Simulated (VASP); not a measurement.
Wanted: the native input for a VASP 6.6.1 run.

| Quantity | Value |
| --- | --- |
| Task | single point |
| Functional | r2SCAN |
| Potentials or basis | VASP PAW PBE potentials, release 64 (Ca_sv, S, Ba_sv) |
| Cutoff | 550 eV |
| k mesh | 4 × 4 × 4 |
| Occupations | gaussian, width 0.01 eV |
| Spin | no spin polarisation |
| Dipole correction | no |
| Further INCAR settings | ALGO = Normal; EDIFF = 1e-06; NBANDS = 24 |

The system is BaCaS2.

```
Ca S Ba
1.0
     4.33376    0.00000    0.00000
     0.00000    4.33376    0.00000
     0.00000    0.00000    6.11864
Ca S Ba
1 2 1
Cartesian
  0.0000 0.0000 0.0000
  0.0000 0.0000 3.0593
  2.1669 2.1669 0.0000
  2.1669 2.1669 3.0593
```

These files were run (other wordings do the same):

POSCAR

```
BaCaS2
1.0
    4.3337646520      0.0000000000      0.0000000000
    0.0000000000      4.3337646520      0.0000000000
    0.0000000000      0.0000000000      6.1186360179
Ca S Ba
1 2 1
Direct
    0.0000000000      0.0000000000      0.0000000000
    0.0000000000      0.0000000000      0.5000000000
    0.5000000000      0.5000000000      0.0000000000
    0.5000000000      0.5000000000      0.5000000000
```

INCAR.step1

```
ALGO = Normal
EDIFF = 1E-5
ENCUT = 550
GGA = PE
GGA_COMPAT = F
ISMEAR = 0
LASPH = T
LCHARG = F
LREAL = F
LWAVE = T
NBANDS = 24
NELM = 120
PREC = Accurate
SIGMA = 0.01
```

INCAR.step2

```
ALGO = Normal
EDIFF = 1E-6
ENCUT = 550
GGA_COMPAT = F
ISIF = 2
ISMEAR = 0
ISTART = 1
LASPH = T
LCHARG = F
LMIXTAU = T
LREAL = F
LWAVE = F
METAGGA = R2SCAN
NBANDS = 24
NELM = 120
PREC = Accurate
SIGMA = 0.01
```

KPOINTS

```
k-points
0
Gamma
  4 4 4
```

Potentials or basis: VASP PAW PBE potentials, release 64 (Ca_sv, S, Ba_sv).

Command:

```sh
$ cat potpaw_PBE.64/Ca_sv/POTCAR potpaw_PBE.64/S/POTCAR potpaw_PBE.64/Ba_sv/POTCAR > POTCAR
$ cp INCAR.step1 INCAR
$ mpirun -np 1 vasp_std > vasp.out
$ cp INCAR.step2 INCAR
$ mpirun -np 1 vasp_std > vasp.out
```

Results of the run:

* Pressure: 0.6 GPa
* Band gap on the k mesh: 2.53 eV

Caveat: the PAW data sets were made with another functional, which shifts forces and pressure a little; spin-orbit coupling is left out, which moves the levels of the heavy elements.

Wall time 2.9 min on 1 thread of Intel(R) Xeon(R) Processor (Emerald Rapids), on a shared host, peak memory 0.29 GiB.
